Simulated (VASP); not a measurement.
# Nb (I4_1/amd) in VASP: relaxation of cell and atoms with PBE

Aim: the relaxation of cell and atoms of Nb with PBE.

All numbers are computed with VASP 6.6.1; they aren't measurements. Logs are shortened: lines on timing, memory, paths and dates and some standing lists are left out, and cuts for length are marked.

**1. The cell of the first run**

The structure is tetragonal, space group I4_1/amd (No. 141). Conventional cell: a = 4.963 Å, b = 4.963 Å, c = 2.729 Å, α = 90.00°, β = 90.00°, γ = 90.00°. Within 3.4 Å of Nb (site symmetry -4m2) lie 10 Nb at 2.57 to 3.22 Å.

**2. Relaxation of cell and atoms, PBE, target pressure 28 GPa, at which the enthalpy is minimised**

Input file INCAR:

```
ALGO = Normal
EDIFF = 1E-7
EDIFFG = -0.005
ENCUT = 600
GGA = PE
IBRION = 2
ISIF = 3
ISMEAR = -1
LASPH = True
LCHARG = False
LREAL = False
LWAVE = False
NELM = 60
NSW = 60
PREC = Accurate
PSTRESS = 280.0
SIGMA = 0.08
```

Input file KPOINTS:

```
k-points
0
Gamma
  16 16 16
```

Input file POSCAR:

```
Nb
1.0
   -2.4813536726      2.4813536726      1.3647445199
    2.4813536726     -2.4813536726      1.3647445199
    2.4813536726      2.4813536726     -1.3647445199
Nb
2
Direct
   -0.3750000000     -0.1250000000     -0.2500000000
    0.3750000000      0.1250000000      0.2500000000
```

Potentials or basis: VASP PAW PBE potentials, release 64 (Nb_sv).

On the command line:

```bash
cat potpaw_PBE.64/Nb_sv/POTCAR > POTCAR
mpirun -np 1 vasp_std > vasp.out
```

OUTCAR:

```text
EDIFF = 1E-7
   EDIFFG = -0.005
   ENCUT = 600
   GGA = PE
   IBRION = 2
   ISIF = 3
   ISMEAR = -1
   LASPH = True
   LREAL = False
   NELM = 60
   NSW = 60
   PREC = Accurate
   PSTRESS = 280.0

 ion  position               nearest neighbor table
   1  0.625  0.875  0.750-   2 2.57   2 2.57   2 2.57   2 2.57
   2  0.375  0.125  0.250-   1 2.57   1 2.57   1 2.57   1 2.57

  LATTYP: Found a body centered tetragonal cell.
 ALAT       =     4.9627073452
 C/A-ratio  =     0.5500000000

  Lattice vectors:

 A1 = (  -2.4813536726,   2.4813536726,   1.3647445199)
 A2 = (   2.4813536726,  -2.4813536726,   1.3647445199)
 A3 = (   2.4813536726,   2.4813536726,  -1.3647445199)

Analysis of symmetry for initial positions (statically):
=====================================================================
 Subroutine PRICEL returns:
 Original cell was already a primitive cell.

 Routine SETGRP: Setting up the symmetry group for a
 body centered tetragonal supercell.

 Subroutine GETGRP returns: Found 16 space group operations
 (whereof  4 operations were pure point group operations)
 out of a pool of 16 trial point group operations.

The static configuration has the point symmetry C_2h.
 The point group associated with its full space group is D_4h.

Analysis of symmetry for dynamics (positions and initial velocities):
=====================================================================
 Subroutine PRICEL returns:
 Original cell was already a primitive cell.

 Routine SETGRP: Setting up the symmetry group for a
 body centered tetragonal supercell.

 Subroutine GETGRP returns: Found 16 space group operations
 (whereof  4 operations were pure point group operations)
 out of a pool of 16 trial point group operations.

The dynamic configuration has the point symmetry C_2h.
 The point group associated with its full space group is D_4h.

 Subroutine INISYM returns: Found 16 space group operations
 (whereof  4 operations are pure point group operations),
 and found     1 'primitive' translations

----------------------------------------------------------------------------------------

                                     Primitive cell

  volume of cell :      33.6116

  direct lattice vectors                    reciprocal lattice vectors
    -2.481353673  2.481353673  1.364744520     0.000000000  0.201502916  0.366368938
     2.481353673 -2.481353673  1.364744520     0.201502916  0.000000000  0.366368938
     2.481353673  2.481353673 -1.364744520     0.201502916  0.201502916  0.000000000

  length of vectors
     3.765203806  3.765203806  3.765203806     0.418126325  0.418126325  0.284968156

  position of ions in fractional coordinates (direct lattice)
     0.625000000  0.875000000  0.750000000
     0.375000000  0.125000000  0.250000000

  ion indices of the primitive-cell ions
   primitive index   ion index
                 1           1
                 2           2

----------------------------------------------------------------------------------------

 KPOINTS: k-points

Automatic generation of k-mesh.
 Grid dimensions read from file:
 generate k-points for:   16   16   16

 Generating k-lattice:

  Cartesian coordinates                     Fractional coordinates (reciprocal lattice)
     0.000000000  0.012593932  0.022898059     0.062500000  0.000000000 -0.000000000
     0.012593932  0.000000000  0.022898059     0.000000000  0.062500000 -0.000000000
     0.012593932  0.012593932  0.000000000     0.000000000  0.000000000  0.062500000

  Length of vectors
     0.026132895  0.026132895  0.017810510

  Shift w.r.t. Gamma in fractional coordinates (k-lattice)
     0.000000000  0.000000000  0.000000000

 Subroutine IBZKPT returns following result:
 ===========================================

 Found    349 irreducible k-points:

 Following reciprocal coordinates:
            Coordinates               Weight
  0.000000  0.000000  0.000000      1.000000
  0.062500  0.000000  0.000000      8.000000
  0.125000  0.000000  0.000000      8.000000
  0.187500  0.000000 -0.000000      8.000000
  0.250000  0.000000  0.000000      8.000000
  0.312500 -0.000000  0.000000      8.000000
[... 16 lines left out ...]
 -0.125000  0.062500 -0.000000     16.000000
 -0.062500  0.062500  0.000000      4.000000
 [... further k-points ...]
   k-points           NKPTS =    349   k-points in BZ     NKDIM =    349   number of bands    NBANDS=     17
   number of dos      NEDOS =    301   number of ions     NIONS =      2
   total plane-waves  NPLWV =  27000
   dimension x,y,z NGX =    30 NGY =   30 NGZ =   30
   dimension x,y,z NGXF=    60 NGYF=   60 NGZF=   60
   ions per type =               2
   NGX,Y,Z   is equivalent  to a cutoff of  13.25, 13.25, 13.25 a.u.
   NGXF,Y,Z  is equivalent  to a cutoff of  26.49, 26.49, 26.49 a.u.
 SYSTEM =  unknown system
   PREC   = accura    normal or accurate (medium, high low for compatibility)
   ISTART =      0    job   : 0-new  1-cont  2-samecut
   ICHARG =      2    charge: 1-file 2-atom 10-const
   ISPIN  =      1    spin polarized calculation?
   LNONCOLLINEAR =      F non collinear calculations
   LSORBIT =      F    spin-orbit coupling
   LASPH  =      T    aspherical Exc in radial PAW
   ENCUT  =  600.0 eV  44.10 Ry    6.64 a.u.   7.52  7.52  7.52*2*pi/ulx,y,z
   NELM   =     60;   NELMIN=  2; NELMDL= -5     # of ELM steps
   EDIFF  = 0.1E-06   stopping-criterion for ELM
   LREAL  =      F    real-space projection
   EDIFFG = -.5E-02   stopping-criterion for IOM
   NSW    =     60    number of steps for IOM
   IBRION =      2    ionic relax: 0-MD 1-quasi-New 2-CG
   NFREE  =      1    steps in history (QN), initial steepest desc. (CG)
   ISIF   =      3    stress and relaxation
   ISYM   =      2    0-nonsym 1-usesym 2-fastsym
   POTIM  = 0.5000    time-step for ionic-motion
   TEBEG  =    0.0;   TEEND  =   0.0 temperature during run
   PSTRESS=  280.0 pullay stress
   NELECT =      26.0000    total number of electrons
   NUPDOWN=      -1.0000    fix difference up-down
   EMIN   =  10.00;   EMAX   =-10.00  energy-range for DOS
   EFERMI =   0.00;   METHOD = LEGACY
   ISMEAR =    -1;   SIGMA  =   0.08  broadening in eV -4-tet -1-fermi 0-gaus
   EFERMI_NEDOS =   21; number of points for ismear=-14 and -15
   IALGO  =     38    algorithm
   IMIX   =      4    mixing-type and parameters
     AMIX     =   0.40;   BMIX     =  1.00
     AMIX_MAG =   1.60;   BMIX_MAG =  1.00
  volume/ion in A,a.u.               =      16.81       113.41
  Fermi-wavevector in a.u.,A,eV,Ry     =   1.502806  2.839892 30.727768  2.258427
  Thomas-Fermi vector in A             =   2.613999
   LORBIT       =      0    0 simple, 1 ext, 2 COOP (PROOUT), +10 PAW based schemes
   GGA     = PE    functional components
   LHFCALC =     F    Hartree Fock is set to
   AEXX    =    0.0000 exact exchange contribution
   IVDW    =     0    specifies the selected vdW correction
   LEPSILON=     F    determine dielectric tensor
   LRPA    =     F    only Hartree local field effects (RPA)
 conjugate gradient relaxation of ions
 non-spin polarized calculation
  energy-cutoff  :      600.00
  volume of cell :       33.61
 maximum number of plane-waves:      1142
   NGX = 15   NGY = 15   NGZ = 15

--------------------------------------- Ionic step        1  -------------------------------------------

 number of electron      26.0000002 magnetization

 Free energy of the ion-electron system (eV)
  ---------------------------------------------------
  ext. energy  EPLUGINS =         0.00000000
  ---------------------------------------------------
  free energy    TOTEN  =       -18.93152215 eV

  energy without entropy =      -18.88953619  energy(sigma->0) =      -18.91052917

------------------------ aborting loop because EDIFF is reached ----------------------------------------

  FORCE on cell =-STRESS in cart. coord.  units (eV):
  Direction    XX          YY          ZZ          XY          YZ          ZX
  --------------------------------------------------------------------------------------
  -------------------------------------------------------------------------------------
  Total        5.0186666      5.0186666      5.2136609     -0.0000000      0.0000000     -0.0000000
  in kB      239.2270246    239.2270246    248.5219059     -0.0000000      0.0000000     -0.0000000
  external PRESSURE =     -37.6746817 kB  Pullay stress =     280.0000000 kB
[... 175 lines left out ...]
  enthalpy is  TOTEN    =       -13.0642173703 eV   P V=        5.7801517032

--------------------------------------- Ionic step        6  -------------------------------------------

 number of electron      26.0000001 magnetization

 Free energy of the ion-electron system (eV)
  ---------------------------------------------------
  ext. energy  EPLUGINS =         0.00000000
  ---------------------------------------------------
  free energy    TOTEN  =       -18.84437549 eV

  energy without entropy =      -18.80355361  energy(sigma->0) =      -18.82396455

 E-fermi :  12.8697     XC(G=0): -12.8748

 val. band max:       12.8682737366   @ k =  -0.3750   0.5000   0.1875
 cond. band min:      12.8715734959   @ k =  -0.2500  -0.3750   0.2500
 fundamental gap:      0.0032997593
 Fermi energy:        12.8697489258

 k-point     1 :       0.0000    0.0000    0.0000
  band No.  band energies     occupation
      1     -42.0261      2.00000
      2     -41.2753      2.00000
      3     -18.7774      2.00000
      4     -18.7774      2.00000
      5     -17.0308      2.00000
      6     -17.0033      2.00000
[... 9 lines left out ...]
     16      15.4563      0.00000
     17      15.4563      0.00000
[... 443 lines left out ...]
      1     -42.0190      2.00000
      2     -41.2827      2.00000
      3     -18.7636      2.00000
      4     -18.7629      2.00000
      5     -17.0583      2.00000
      6     -17.0013      2.00000
[... 9 lines left out ...]
     16      15.5080      0.00000
     17      15.5239      0.00000

 [... further k-points ...]

------------------------ aborting loop because EDIFF is reached ----------------------------------------

  FORCE on cell =-STRESS in cart. coord.  units (eV):
  Direction    XX          YY          ZZ          XY          YZ          ZX
  --------------------------------------------------------------------------------------
  -------------------------------------------------------------------------------------
  Total        5.7838138      5.7838138      5.7845985      0.0000000      0.0000000      0.0000000
  in kB      280.1771392    280.1771392    280.2151503      0.0000000      0.0000000      0.0000000
  external PRESSURE =       0.1898096 kB  Pullay stress =     280.0000000 kB
[... 17 lines left out ...]
  FREE ENERGIE OF THE ION-ELECTRON SYSTEM (eV)
  ---------------------------------------------------
  free  energy   TOTEN  =       -18.8443754937 eV

  energy  without entropy=      -18.8035536127  energy(sigma->0) =      -18.82396455

  enthalpy is  TOTEN    =       -13.0642184550 eV   P V=        5.7801570388

 reached required accuracy - stopping structural energy minimisation
```

Run time: 26 min. Hardware: 1 thread of AMD EPYC (Zen 3), shared host; peak memory 0.31 GiB.

Results:

| Quantity | Value |
| --- | --- |
| Free energy | -18.8444 eV |
| Relaxed volume | 16.54 Å³/atom |
| Relaxed cell | a = 3.741 Å, b = 3.741 Å, c = 3.741 Å, α = 97.62°, β = 97.62°, γ = 137.28° |
| Space group after relaxing (to 0.1 Å) | I4_1/amd (No. 141) |
| Energy change on relaxing (the run minimises the enthalpy) | +43.6 meV/atom |
| Ionic steps | 6 |
| Pressure after relaxing | 28.0 GPa |
| Band gap on the k mesh | zero (bands 13 and 14 overlap by 1.51 eV) |

The path:
```tsv
step	energy change (eV)	largest force (eV/Å)	pressure (GPa)	volume (Å³)
1	0.0000	0.0000	24.23	33.61
2	0.3678	0.0000	38.97	31.73
3	0.0857	0.0000	27.99	33.08
4	0.0875	0.0000	28.06	33.07
5	0.0872	0.0000	28.02	33.07
6	0.0871	0.0000	28.02	33.07
```

Final structure:
```cif
data_structure
_symmetry_space_group_name_H-M 'P 1'
_symmetry_Int_Tables_number 1
_cell_length_a 3.7409
_cell_length_b 3.7409
_cell_length_c 3.7409
_cell_angle_alpha 97.622
_cell_angle_beta 97.622
_cell_angle_gamma 137.283
_cell_volume 33.07
loop_
_atom_site_label
_atom_site_type_symbol
_atom_site_fract_x
_atom_site_fract_y
_atom_site_fract_z
_atom_site_occupancy
Nb1 Nb 0.62500 0.87500 0.75000 1
Nb2 Nb 0.37500 0.12500 0.25000 1
```

Caveat: the cell is relaxed towards a set pressure, so the run minimises the enthalpy, not the energy.
